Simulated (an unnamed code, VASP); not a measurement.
## Hf2TaN2 in VASP and in the unnamed code

```
CELL_PARAMETERS angstrom
-2.00433 2.00433 4.98325
2.00433 -2.00433 4.98325
2.00433 2.00433 -4.98325
ATOMIC_POSITIONS crystal
Hf 0.25000 0.75000 0.50000
Hf 0.75000 0.25000 0.50000
Ta 0.00000 0.00000 0.00000
N 0.38259 0.38259 0.00000
N 0.61741 0.61741 0.00000
```

Change from the starting cell: species swapped into the CaZn2Ge2 type (I4/mmm, No. 139).

Alike in both runs: task single point; functional PBE; k mesh 6 × 6 × 6; occupations gaussian, width 0.1 eV; collinear spin.

|  | VASP | unnamed code |
| --- | --- | --- |
| version | VASP 6.6.1 | unnamed code |
| potentials or method | VASP PAW PBE potentials, release 64 (Hf_pv, Ta_pv, N) | scalar-relativistic, plane waves, PAW |
| plane-wave cutoff (eV) | 600 | 420 |
| valence electrons in the cell | 41 | 75 |

```tsv
	VASP	unnamed code	unnamed code less VASP
gap on the k mesh at the Fermi level (eV)	none	none	-
pressure (GPa)	-13.5	-12.7	+0.83
traceless stress, the component that is largest in VASP (GPa)	1.80	1.64	-0.163
rms of the force components (eV/Å)	1.091	1.065	-0.0258
net moment per atom (μB)	0.00	0.00	0.000
```

Atom by atom the forces differ by 0.026 eV/Å (rms over components). A gap of «none» marks a metal or a gap that the smearing closes. With one functional, cell and mesh, what is left measures potentials, basis and numerics. VASP's potentials hold 41 valence electrons a cell and the unnamed code's 75, so a difference there can come from the potentials and not from the codes. The unnamed code's warnings: seeded moment not kept.

The k mesh is coarse, so the values compare programs but aren't converged. Neither program's run includes spin-orbit coupling.

Time and hardware:

- unnamed code: 45 s of wall time on 1 thread of an Intel Xeon at 2.5 GHz (Skylake/Cascade Lake), started by `dft run input.yaml --threads 1 --pin off --max-ram 2560MiB --backend cpu --events-out ev --progress --plain --runs-dir out`.

Each time is that of a single run on a host shared with other jobs, which can slow it. A time includes anything else that the run computed. The unnamed code was a development build.
